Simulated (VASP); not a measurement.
Crystal: SrGe2Se3.

```
Sr Ge Se
1.0
     7.04062    0.00000    0.00000
    -3.52031    6.09735    0.00000
     0.00000    0.00000    3.88532
Sr Ge Se
1 2 3
Direct
  0.00000 0.00000 0.00000
  0.33333 0.66667 0.00000
  0.66667 0.33333 0.00000
  0.50000 0.00000 0.50000
  0.00000 0.50000 0.50000
  0.50000 0.50000 0.50000
```

* Program: VASP 6.6.1
* Task: relaxation of cell and atoms
* Functional: PBEsol
* Potentials or basis: VASP PAW PBE potentials, release 64 (Sr_sv, Ge_d, Se)
* Cutoff: 500 eV
* k mesh: 6 × 6 × 6
* Occupations: fermi-dirac, width 0.03 eV
* Spin: no spin polarisation

At the start: pressure -4.0 GPa; volume 27.80 Å³/atom.

Question: Where does the relaxation end?

Answer: Over 4 steps the energy falls by 40.2 meV/atom and the volume is 25.03 Å³/atom (-10.0 %); space group P6/mmm (No. 191, to 0.1 Å) before and after.

The path:
```
step  energy change (eV)  largest force (eV/Å)  pressure (GPa)  volume (Å³)
   1              0.0000                0.0000           -4.00       166.79
   2             -0.2411                0.0000           -0.12       150.56
   3             -0.2413                0.0000           -0.03       150.21
   4             -0.2414                0.0000           -0.02       150.15
```

Final structure:
```xyz
6
Lattice="6.8472 0.0000 0.0000 -3.4236 5.9299 0.0000 0.0000 0.0000 3.6981" Properties=species:S:1:pos:R:3 pbc="T T T"
Sr    0.0000    0.0000    0.0000
Ge    0.0000    3.9533    0.0000
Ge    3.4236    1.9766    0.0000
Se    3.4236    0.0000    1.8490
Se   -1.7118    2.9649    1.8490
Se    1.7118    2.9649    1.8490
```

Caveat: the PAW data sets were made with another functional, which shifts forces and pressure a little.

Timing: the PBEsol cell relaxation behind this (6 atoms in its input) took 13 min (wall time) on one MPI rank of Intel Xeon 8259CL. The command was `mpirun -np 1 vasp_std > vasp.out`. The host was shared with other jobs.
